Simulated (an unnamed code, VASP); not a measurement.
## CdS in VASP and in the unnamed code

```
Cd S
1.0
     0.00000    2.92000    2.92000
     2.92000    0.00000    2.92000
     2.92000    2.92000    0.00000
Cd S
1 1
Cartesian
  0.0000 0.0000 0.0000
  1.4600 1.4600 1.4600
```

Alike in both runs: task single point; functional LDA; k mesh 6 × 6 × 6; occupations gaussian, width 0.1 eV; no spin polarisation.

|  | VASP | unnamed code |
| --- | --- | --- |
| version | VASP 6.6.1 | unnamed code |
| potentials or method | VASP PAW LDA potentials, release 64 (Cd, S), cutoff 500 eV | scalar-relativistic, plane waves, PAW |
| valence electrons in the cell | 18 | 26 |

```tsv
	VASP	unnamed code	unnamed code less VASP
gap on the k mesh at the Fermi level (eV)	0.88	0.85	-0.028
least direct gap on the mesh (eV)	0.88	0.85	-0.028
pressure (GPa)	-2.2	-2.6	-0.44
```

LDA's correlation is that of Perdew and Zunger in VASP and of Perdew and Wang (1992) in the unnamed code. VASP's potentials hold 18 valence electrons a cell and the unnamed code's 26, so a difference there can come from the potentials and not from the codes.

Time and hardware:

- unnamed code: 0.34 s of wall time on 4 threads of an Intel Xeon 6975P-C (Granite Rapids), started by `dft run input.yaml --threads 4 --pin off --max-ram 10240MiB --backend cpu --events-out ev --progress --plain --runs-dir out`.

Each time is that of a single run on a host shared with other jobs, which can slow it. A run may also have computed things that aren't shown. The unnamed code was a development build.
